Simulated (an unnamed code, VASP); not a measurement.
Ge8Mo3W: VASP beside the unnamed code

```xyz
12
Lattice="4.7214 -0.0045 0.0004 -0.0043 4.7211 -0.0007 0.0009 -0.0014 8.2884" Properties=species:S:1:pos:R:3 pbc="T T T"
Ge    0.0004   -0.0006    2.8042
Ge   -0.0014    2.3593    6.9435
Ge    2.3613   -0.0033    6.9439
Ge    2.3592    2.3574    2.8072
Ge    0.0003   -0.0005    5.4842
Ge   -0.0018    2.3604    1.3442
Ge    2.3607   -0.0028    1.3448
Ge    2.3590    2.3577    5.4809
Mo    0.0001    0.0003    0.0000
Mo   -0.0016    2.3600    4.1438
Mo    2.3609   -0.0032    4.1444
W     2.3587    2.3582    0.0000
```

Change from the starting cell: cell x1, atoms moved at random (sigma 0.1 Å) and cell strained at random (1.5 %), then relaxed without symmetry.

Alike in both runs: functional PBE; k mesh 6 × 6 × 4; occupations gaussian, width 0.2 eV; no spin polarisation.

The unnamed code relaxed the structure, and its values are those at the end. VASP's run is a single point on that final structure, the one shown.

```csv
,VASP,unnamed code
version,VASP 6.6.1,unnamed code
potentials or method,"VASP PAW PBE potentials, release 64 (Ge_d, Mo_sv, W_sv)","scalar-relativistic, plane waves, PAW"
plane-wave cutoff (eV),520,420
valence electrons in the cell,168,168
```

VASP gave:

| Item | Value |
| --- | --- |
| gap on the k mesh at the Fermi level (eV) | none |
| pressure (GPa) | 0.3 |
| rms of the force components (eV/Å) | 0.003 |

What did the unnamed code give for the same quantities?

gap on the k mesh at the Fermi level (eV): none; pressure (GPa): 0.0; rms of the force components (eV/Å): 0.004.

A gap of «none» marks a metal or a gap that the smearing closes.

Neither program's run includes spin-orbit coupling.

How long it took:

|  | VASP | unnamed code |
| --- | --- | --- |
| wall time | not given | 217 s |
| run on | 4 cores (one MPI rank each) | 4 threads |
| processor | virtual AMD Turin | Arm Neoverse V2 |
| launch command | `mpirun -np 4 vasp_std > vasp.out` | `dft run input.yaml --threads 4 --pin off --max-ram 8192MiB --backend cpu --events-out ev --progress --plain --runs-dir out` |

Each run was timed once on a shared host, so it is rough. The unnamed code's time covers its whole relaxation, of 5 steps. The unnamed code was a development build. These times show the scale of the cost.
